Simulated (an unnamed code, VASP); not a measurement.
One calculation of Hf7S, two programs

```
Hf S
1.0
     3.20000    0.00000    0.00000
    -1.60000    2.77128    0.00000
     0.00000    0.00000   17.50000
Hf S
7 1
Direct
  0.00000 0.00000 0.50000
  0.33333 0.66667 0.36400
  0.66667 0.33333 0.63600
  0.33333 0.66667 0.77200
  0.66667 0.33333 0.90800
  0.33333 0.66667 0.09200
  0.66667 0.33333 0.22800
  0.00000 0.00000 0.00000
```

Alike in both runs: task relaxation of cell and atoms; functional PBE; k mesh 6 × 6 × 1; occupations gaussian, width 0.2 eV; no spin polarisation.

```csv
,VASP,unnamed code
version,VASP 6.6.1,unnamed code
potentials or method,"VASP PAW PBE potentials, release 64 (Hf_pv, S)","scalar-relativistic, plane waves, PAW"
plane-wave cutoff (eV),600,420
valence electrons in the cell,76,188
```

|  | VASP | unnamed code | unnamed code less VASP |
| --- | --- | --- | --- |
| gap on the k mesh at the Fermi level, each at its own relaxed structure (eV) | none | none | - |
| relaxed volume (Å³/atom) | 21.52 | 21.62 | +0.100 |
| relaxed length of the cell vector where the two differ most in proportion (Å) | 18.781 | 18.820 | +0.0392 |

A gap of «none» marks a metal or a gap that the smearing closes. VASP's potentials hold 76 valence electrons a cell and the unnamed code's 188, so a difference there can come from the potentials and not from the codes.

The k mesh is coarse, so the values compare programs but aren't converged. Neither program's run includes spin-orbit coupling.

Cost of the runs:

|  | VASP | unnamed code |
| --- | --- | --- |
| wall time | not given | 34 s |
| run on | 1 core | 1 thread |
| processor | Intel Xeon Platinum 8488C (Sapphire Rapids) | Intel Xeon 6975P-C (Granite Rapids) |
| launch command | `mpirun -np 1 vasp_std > vasp.out` | `dft run input.yaml --threads 1 --pin off --max-ram 2560MiB --backend cpu --events-out ev --progress --plain --runs-dir out` |

Each time is that of a single run on a shared host, so it is rough. The unnamed code's time covers its whole relaxation, of 5 steps. The unnamed code was a development build.
